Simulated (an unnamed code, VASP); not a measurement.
# BN: VASP beside the unnamed code

```
CELL_PARAMETERS angstrom
2.67075 0.00000 0.00000
-1.33537 2.15498 0.00000
0.00000 0.00000 6.25690
ATOMIC_POSITIONS crystal
B 0.33333 0.66667 0.25000
B 0.66667 0.33333 0.75000
N 0.33333 0.66667 0.75000
N 0.66667 0.33333 0.25000
```

Change from the starting cell: normal strain along x +0.0733, normal strain along z -0.0367.

Alike in both runs: task relaxation of the atoms; functional LDA; k mesh 12 × 12 × 4; occupations gaussian, width 0.05 eV; no spin polarisation.

|  | VASP | unnamed code |
| --- | --- | --- |
| version | VASP 6.6.1 | unnamed code |
| potentials or method | VASP PAW LDA potentials, release 64 (B, N), cutoff 520 eV | scalar-relativistic, plane waves, PAW |
| valence electrons in the cell | 16 | 16 |

VASP gave:

| Property | Result |
| --- | --- |
| gap on the k mesh at the Fermi level, each at its own relaxed structure (eV) | 3.62 |

Problem. Which values does the unnamed code return?

Solution. gap on the k mesh at the Fermi level, each at its own relaxed structure (eV): 3.63.

LDA's correlation is that of Perdew and Zunger in VASP and of Perdew and Wang (1992) in the unnamed code. The unnamed code's warnings: stress scf threshold loose.

Run times:

|  | VASP | unnamed code |
| --- | --- | --- |
| wall time | not given | 7.9 s |
| run on | 1 core | 1 thread |
| processor | Intel Xeon Platinum 8259CL (Skylake/Cascade Lake) | Intel Xeon 6975P-C (Granite Rapids) |
| launch command | `mpirun -np 1 vasp_std > vasp.out` | `dft run input.yaml --threads 1 --pin off --max-ram 2048MiB --backend cpu --events-out ev --progress --plain --runs-dir out` |

Each time is that of a single run on a shared host, so it is rough. The unnamed code's time covers its whole relaxation, of 4 steps. The unnamed code was a development build. These times show the scale of the cost.
